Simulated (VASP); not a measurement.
# Cd (Fd-3m) in VASP: further runs

Runs on Cd. Level: PBE. Tasks: electric field gradients.

All numbers are computed with VASP 6.6.1; they aren't measurements. Logs are shortened: lines on timing, memory, paths and dates and some standing lists are left out, and cuts for length are marked.

### Step 1. The cell of the first run

It takes space group Fd-3m (No. 227, cubic). The conventional cell has a = 6.790 Å, b = 6.790 Å, c = 6.790 Å, α = 90.00°, β = 90.00°, γ = 90.00°. Within 3.9 Å of Cd (site symmetry -43m) lie 4 Cd at 2.94 Å.

This isn't the form of Cd at room conditions, which is hcp.

### Step 2. Electric field gradients, PBE (39.12 Å³/atom)

INCAR

```
PREC     = Accurate       # precision mode
ENCUT    = 520            # plane-wave cutoff, eV
EDIFF    = 1E-8           # SCF threshold, eV
ISMEAR   = -1             # smearing method
SIGMA    = 0.08           # smearing width, eV
LREAL    = False          # projectors in reciprocal space
LASPH    = True           # aspherical terms in the spheres
NELM     = 100            # most SCF steps
ALGO     = Normal         # electronic algorithm
ISIF     = 2              # what is computed and relaxed
LWAVE    = False          # write WAVECAR
LCHARG   = False          # write CHGCAR
GGA      = PE             # functional
LEFG     = True         
NBANDS   = 19             # bands
```

KPOINTS

```
regular mesh
0
Gamma
  9 9 9
```

POSCAR

```
Cd
1.0
    0.0000000000      3.3947638117      3.3947638117
    3.3947638117      0.0000000000      3.3947638117
    3.3947638117      3.3947638117      0.0000000000
Cd
2
Direct
    0.0000000000      0.0000000000      0.0000000000
    0.2500000000      0.2500000000      0.2500000000
```

Potentials or basis: VASP PAW PBE potentials, release 64 (Cd).

Launch:

```sh
$ cat potpaw_PBE.64/Cd/POTCAR > POTCAR
$ mpirun -np 1 vasp_std > vasp.out
```

OUTCAR:

```text
PREC = Accurate
   ENCUT = 520
   EDIFF = 1E-8
   ISMEAR = -1
   LREAL = False
   LASPH = True
   NELM = 100
   ISIF = 2
   GGA = PE

 ion  position               nearest neighbor table
   1  0.000  0.000  0.000-   2 2.94   2 2.94   2 2.94   2 2.94
   2  0.250  0.250  0.250-   1 2.94   1 2.94   1 2.94   1 2.94

  LATTYP: Found a face centered cubic cell.
 ALAT       =     6.7895276234

  Lattice vectors:

 A1 = (   0.0000000000,   3.3947638117,   3.3947638117)
 A2 = (   3.3947638117,   0.0000000000,   3.3947638117)
 A3 = (   3.3947638117,   3.3947638117,   0.0000000000)

Analysis of symmetry for initial positions (statically):
=====================================================================
 Subroutine PRICEL returns:
 Original cell was already a primitive cell.

 Routine SETGRP: Setting up the symmetry group for a
 face centered cubic supercell.

 Subroutine GETGRP returns: Found 48 space group operations
 (whereof 24 operations were pure point group operations)
 out of a pool of 48 trial point group operations.

The static configuration has the point symmetry T_d .
 The point group associated with its full space group is O_h .

Analysis of symmetry for dynamics (positions and initial velocities):
=====================================================================
 Subroutine PRICEL returns:
 Original cell was already a primitive cell.

 Routine SETGRP: Setting up the symmetry group for a
 face centered cubic supercell.

 Subroutine GETGRP returns: Found 48 space group operations
 (whereof 24 operations were pure point group operations)
 out of a pool of 48 trial point group operations.

The dynamic configuration has the point symmetry T_d .
 The point group associated with its full space group is O_h .

 Subroutine INISYM returns: Found 48 space group operations
 (whereof 24 operations are pure point group operations),
 and found     1 'primitive' translations

----------------------------------------------------------------------------------------

                                     Primitive cell

  volume of cell :      78.2454

  direct lattice vectors                    reciprocal lattice vectors
     0.000000000  3.394763812  3.394763812    -0.147285652  0.147285652  0.147285652
     3.394763812  0.000000000  3.394763812     0.147285652 -0.147285652  0.147285652
     3.394763812  3.394763812  0.000000000     0.147285652  0.147285652 -0.147285652

  length of vectors
     4.800921024  4.800921024  4.800921024     0.255106232  0.255106232  0.255106232

  position of ions in fractional coordinates (direct lattice)
     0.000000000  0.000000000  0.000000000
     0.250000000  0.250000000  0.250000000

  ion indices of the primitive-cell ions
   primitive index   ion index
                 1           1
                 2           2

----------------------------------------------------------------------------------------

 KPOINTS: regular mesh

Automatic generation of k-mesh.
 Grid dimensions read from file:
 generate k-points for:    9    9    9

 Generating k-lattice:

  Cartesian coordinates                     Fractional coordinates (reciprocal lattice)
    -0.016365072  0.016365072  0.016365072     0.111111111  0.000000000  0.000000000
     0.016365072 -0.016365072  0.016365072     0.000000000  0.111111111  0.000000000
     0.016365072  0.016365072 -0.016365072     0.000000000  0.000000000  0.111111111

  Length of vectors
     0.028345137  0.028345137  0.028345137

  Shift w.r.t. Gamma in fractional coordinates (k-lattice)
     0.000000000  0.000000000  0.000000000

 Subroutine IBZKPT returns following result:
 ===========================================

 Found     35 irreducible k-points:

 Following reciprocal coordinates:
            Coordinates               Weight
  0.000000  0.000000  0.000000      1.000000
  0.111111  0.000000  0.000000      8.000000
  0.222222  0.000000  0.000000      8.000000
  0.333333  0.000000  0.000000      8.000000
  0.444444  0.000000  0.000000      8.000000
  0.111111  0.111111  0.000000      6.000000
[... 16 lines left out ...]
 -0.333333  0.333333  0.000000     12.000000
  0.444444  0.444444  0.000000      6.000000
 [... further k-points ...]
   k-points           NKPTS =     35   k-points in BZ     NKDIM =     35   number of bands    NBANDS=     19
   number of dos      NEDOS =    301   number of ions     NIONS =      2
   total plane-waves  NPLWV =  46656
   dimension x,y,z NGX =    36 NGY =   36 NGZ =   36
   dimension x,y,z NGXF=    72 NGYF=   72 NGZF=   72
   ions per type =               2
   NGX,Y,Z   is equivalent  to a cutoff of  12.47, 12.47, 12.47 a.u.
   NGXF,Y,Z  is equivalent  to a cutoff of  24.93, 24.93, 24.93 a.u.
 SYSTEM =  unknown system
   PREC   = accura    normal or accurate (medium, high low for compatibility)
   ISTART =      0    job   : 0-new  1-cont  2-samecut
   ICHARG =      2    charge: 1-file 2-atom 10-const
   ISPIN  =      1    spin polarized calculation?
   LNONCOLLINEAR =      F non collinear calculations
   LSORBIT =      F    spin-orbit coupling
   LASPH  =      T    aspherical Exc in radial PAW
   ENCUT  =  520.0 eV  38.22 Ry    6.18 a.u.   8.93  8.93  8.93*2*pi/ulx,y,z
   NELM   =    100;   NELMIN=  2; NELMDL= -5     # of ELM steps
   EDIFF  = 0.1E-07   stopping-criterion for ELM
   LREAL  =      F    real-space projection
   EDIFFG = 0.1E-06   stopping-criterion for IOM
   NSW    =      0    number of steps for IOM
   IBRION =     -1    ionic relax: 0-MD 1-quasi-New 2-CG
   NFREE  =      0    steps in history (QN), initial steepest desc. (CG)
   ISIF   =      2    stress and relaxation
   ISYM   =      2    0-nonsym 1-usesym 2-fastsym
   POTIM  = 0.5000    time-step for ionic-motion
   TEBEG  =    0.0;   TEEND  =   0.0 temperature during run
   PSTRESS=    0.0 pullay stress
   NELECT =      24.0000    total number of electrons
   NUPDOWN=      -1.0000    fix difference up-down
   EMIN   =  10.00;   EMAX   =-10.00  energy-range for DOS
   EFERMI =   0.00;   METHOD = LEGACY
   ISMEAR =    -1;   SIGMA  =   0.08  broadening in eV -4-tet -1-fermi 0-gaus
   EFERMI_NEDOS =   21; number of points for ismear=-14 and -15
   IALGO  =     38    algorithm
   IMIX   =      4    mixing-type and parameters
     AMIX     =   0.40;   BMIX     =  1.00
     AMIX_MAG =   1.60;   BMIX_MAG =  1.00
  volume/ion in A,a.u.               =      39.12       264.01
  Fermi-wavevector in a.u.,A,eV,Ry     =   1.104059  2.086369 16.584776  1.218947
  Thomas-Fermi vector in A             =   2.240526
   LORBIT       =      0    0 simple, 1 ext, 2 COOP (PROOUT), +10 PAW based schemes
   GGA     = PE    functional components
   LHFCALC =     F    Hartree Fock is set to
   AEXX    =    0.0000 exact exchange contribution
   IVDW    =     0    specifies the selected vdW correction
   LEPSILON=     F    determine dielectric tensor
   LRPA    =     F    only Hartree local field effects (RPA)
 non-spin polarized calculation
  energy-cutoff  :      520.00
  volume of cell :       78.25
 maximum number of plane-waves:      2128
   NGX = 17   NGY = 17   NGZ = 17

 number of electron      23.9999987 magnetization

 Free energy of the ion-electron system (eV)
  ---------------------------------------------------
  ext. energy  EPLUGINS =         0.00000000
  ---------------------------------------------------
  free energy    TOTEN  =        -0.84699670 eV

  energy without entropy =       -0.81761533  energy(sigma->0) =       -0.83230602

 E-fermi :  -0.0416     XC(G=0):  -7.9082

 val. band max:       -0.0763576580   @ k =  -0.4444   0.3333   0.0000
 cond. band min:      -0.0130721700   @ k =  -0.2222   0.3333   0.1111
 fundamental gap:      0.0632854880
 Fermi energy:        -0.0415824338

 k-point     1 :       0.0000    0.0000    0.0000
  band No.  band energies     occupation
      1      -9.1044      2.00000
      2      -9.1044      2.00000
      3      -9.1044      2.00000
      4      -9.0551      2.00000
      5      -9.0551      2.00000
      6      -8.4792      2.00000
[... 11 lines left out ...]
     18       5.2390      0.00000
     19       6.6664      0.00000

 k-point     2 :       0.1111    0.0000    0.0000
  band No.  band energies     occupation
      1      -9.1305      2.00000
      2      -9.1305      2.00000
      3      -9.1015      2.00000
      4      -9.0194      2.00000
      5      -9.0194      2.00000
      6      -8.4918      2.00000
[... 476 lines left out ...]
 k-point    24 :       0.4444    0.4444    0.0000
  band No.  band energies     occupation
      1      -9.1704      2.00000
      2      -9.1704      2.00000
      3      -9.0955      2.00000
      4      -8.9912      2.00000
      5      -8.7593      2.00000
      6      -8.6377      2.00000
[... 11 lines left out ...]
     18      10.6562      0.00000
     19      11.4760      0.00000

 [... further k-points ...]
[... 5 lines left out ...]
  --------------------------------------------------------------------------------------
  -------------------------------------------------------------------------------------
  Total       -0.2279834     -0.2279834     -0.2279834      0.0000000      0.0000000     -0.0000000
  in kB       -4.6682611     -4.6682611     -4.6682611      0.0000000      0.0000000     -0.0000000
  external PRESSURE =      -4.6682611 kB  Pullay stress =       0.0000000 kB

 VOLUME and BASIS-vectors are now :
 -----------------------------------------------------------------------------
  energy-cutoff  :      520.00
  volume of cell :       78.25
      direct lattice vectors                 reciprocal lattice vectors
     0.000000000  3.394763812  3.394763812    -0.147285652  0.147285652  0.147285652
     3.394763812  0.000000000  3.394763812     0.147285652 -0.147285652  0.147285652
     3.394763812  3.394763812  0.000000000     0.147285652  0.147285652 -0.147285652

 POSITION                                       TOTAL-FORCE (eV/Angst)
 -----------------------------------------------------------------------------------
      0.00000      0.00000      0.00000        -0.000000     -0.000000      0.000000
      1.69738      1.69738      1.69738         0.000000      0.000000     -0.000000
 -----------------------------------------------------------------------------------
    total drift:                                0.000000      0.000000      0.000000

  FREE ENERGIE OF THE ION-ELECTRON SYSTEM (eV)
  ---------------------------------------------------
  free  energy   TOTEN  =        -0.8469967012 eV

  energy  without entropy=       -0.8176153294  energy(sigma->0) =       -0.83230602

 Electric field gradients (V/A^2)
---------------------------------------------------------------------
 ion       V_xx      V_yy      V_zz      V_xy      V_xz      V_yz
---------------------------------------------------------------------
   1      -0.000    -0.000     0.000    -0.001    -0.001    -0.001
   2      -0.000    -0.000    -0.000    -0.001    -0.001    -0.001
---------------------------------------------------------------------

 Electric field gradients after diagonalization (V/A^2)
 (convention: |V_zz| > |V_xx| > |V_yy|)
----------------------------------------------------------------------
 ion       V_xx      V_yy      V_zz     asymmetry (V_yy - V_xx)/ V_zz
----------------------------------------------------------------------
   1       0.001     0.001    -0.001       0.000
   2       0.001     0.001    -0.001       0.000
----------------------------------------------------------------------

           NMR quadrupolar parameters

 Cq : quadrupolar parameter    Cq=e*Q*V_zz/h
 eta: asymmetry parameters     (V_yy - V_xx)/ V_zz
 Q  : nuclear electric quadrupole moment in mb (millibarn)
----------------------------------------------------------------------
 ion       Cq(MHz)       eta       Q (mb)
----------------------------------------------------------------------
   1      -0.000       0.000       1.000
   2      -0.000       0.000       1.000
----------------------------------------------------------------------
```

It took 40 s on 1 thread of Intel Xeon Platinum 8259CL at 2.50GHz (Skylake/Cascade Lake), shared host; peak memory 0.21 GiB.

What came out:

| Quantity | Value |
| --- | --- |
| Free energy | -0.8470 eV |
| Pressure | -0.5 GPa |
| Band gap on the k mesh | zero (bands 12 and 13 overlap by 4.39 eV) |
| Largest electric field gradient by atom | zero within the noise of the run |

### Step 3. Electric field gradients, PBE (39.12 Å³/atom)

INCAR

```
SYSTEM = Cd
PREC = Accurate
ENCUT = 520
EDIFF = 1E-8
ISMEAR = -1
SIGMA = 0.08
LREAL = .False.
LASPH = .True.
NELM = 80
ALGO = Normal
ISIF = 2
LWAVE = .False.
LCHARG = .False.
GGA = PE
LEFG = .True.
NBANDS = 19
```

KPOINTS

```
regular mesh
0
Gamma
  9 9 9
  0 0 0
```

POSCAR is that of step 2.

Potentials or basis: VASP PAW PBE potentials, release 64 (Cd).

Launch:

```sh
$ cat potpaw_PBE.64/Cd/POTCAR > POTCAR
$ mpirun -np 1 vasp_std > vasp.out
```

OUTCAR:

```text
SYSTEM = Cd
   PREC = Accurate
   ENCUT = 520
   EDIFF = 1E-8
   ISMEAR = -1
   LREAL = .False.
   LASPH = .True.
   NELM = 80
   ISIF = 2
   GGA = PE

 ion  position               nearest neighbor table
   1  0.000  0.000  0.000-   2 2.94   2 2.94   2 2.94   2 2.94
   2  0.250  0.250  0.250-   1 2.94   1 2.94   1 2.94   1 2.94

  LATTYP: Found a face centered cubic cell.
 ALAT       =     6.7895276234

  Lattice vectors:

 A1 = (   0.0000000000,   3.3947638117,   3.3947638117)
 A2 = (   3.3947638117,   0.0000000000,   3.3947638117)
 A3 = (   3.3947638117,   3.3947638117,   0.0000000000)

Analysis of symmetry for initial positions (statically):
=====================================================================
 Subroutine PRICEL returns:
 Original cell was already a primitive cell.

 Routine SETGRP: Setting up the symmetry group for a
 face centered cubic supercell.

 Subroutine GETGRP returns: Found 48 space group operations
[... 716 lines left out ...]
  volume of cell :       78.25
      direct lattice vectors                 reciprocal lattice vectors
     0.000000000  3.394763812  3.394763812    -0.147285652  0.147285652  0.147285652
     3.394763812  0.000000000  3.394763812     0.147285652 -0.147285652  0.147285652
     3.394763812  3.394763812  0.000000000     0.147285652  0.147285652 -0.147285652

 POSITION                                       TOTAL-FORCE (eV/Angst)
 -----------------------------------------------------------------------------------
      0.00000      0.00000      0.00000        -0.000000     -0.000000      0.000000
      1.69738      1.69738      1.69738         0.000000      0.000000     -0.000000
 -----------------------------------------------------------------------------------
    total drift:                                0.000000      0.000000      0.000000

  FREE ENERGIE OF THE ION-ELECTRON SYSTEM (eV)
  ---------------------------------------------------
  free  energy   TOTEN  =        -0.8469967012 eV

  energy  without entropy=       -0.8176153294  energy(sigma->0) =       -0.83230602

 Electric field gradients (V/A^2)
---------------------------------------------------------------------
 ion       V_xx      V_yy      V_zz      V_xy      V_xz      V_yz
---------------------------------------------------------------------
   1      -0.000    -0.000     0.000    -0.001    -0.001    -0.001
   2      -0.000    -0.000    -0.000    -0.001    -0.001    -0.001
---------------------------------------------------------------------

 Electric field gradients after diagonalization (V/A^2)
 (convention: |V_zz| > |V_xx| > |V_yy|)
----------------------------------------------------------------------
 ion       V_xx      V_yy      V_zz     asymmetry (V_yy - V_xx)/ V_zz
----------------------------------------------------------------------
   1       0.001     0.001    -0.001       0.000
   2       0.001     0.001    -0.001       0.000
----------------------------------------------------------------------

           NMR quadrupolar parameters

 Cq : quadrupolar parameter    Cq=e*Q*V_zz/h
 eta: asymmetry parameters     (V_yy - V_xx)/ V_zz
 Q  : nuclear electric quadrupole moment in mb (millibarn)
----------------------------------------------------------------------
 ion       Cq(MHz)       eta       Q (mb)
----------------------------------------------------------------------
   1      -0.000       0.000       1.000
   2      -0.000       0.000       1.000
----------------------------------------------------------------------
```

stdout:

```text
POSCAR found type information on POSCAR Cd
 POSCAR found :  1 types and       2 ions
 scaLAPACK will be used
 LDA part: xc-table for (Slater+PW92), standard interpolation
 POSCAR, INCAR and KPOINTS ok, starting setup
 FFT: planning ... GRIDC
 FFT: planning ... GRID_SOFT
 FFT: planning ... GRID
 WAVECAR not read
 entering main loop
ion   1

ion   2
```

Wall time 45 s (1 thread of Intel Xeon Platinum 8259CL at 2.50GHz (Skylake/Cascade Lake), shared host); peak memory 0.21 GiB.

Results:

```
Free energy                             : -0.8470 eV
Pressure                                : -0.5 GPa
Band gap on the k mesh                  : zero (bands 12 and 13 overlap by 4.39 eV)
Largest electric field gradient by atom : zero within the noise of the run
```

Levels at points of the mesh, in eV from the Fermi level:
```tsv
k point	band 10	band 11	band 12	band 13	band 14	band 15
(0.00, 0.00, 0.00)	-8.31	-6.13	4.05	4.05	4.05	4.37
```
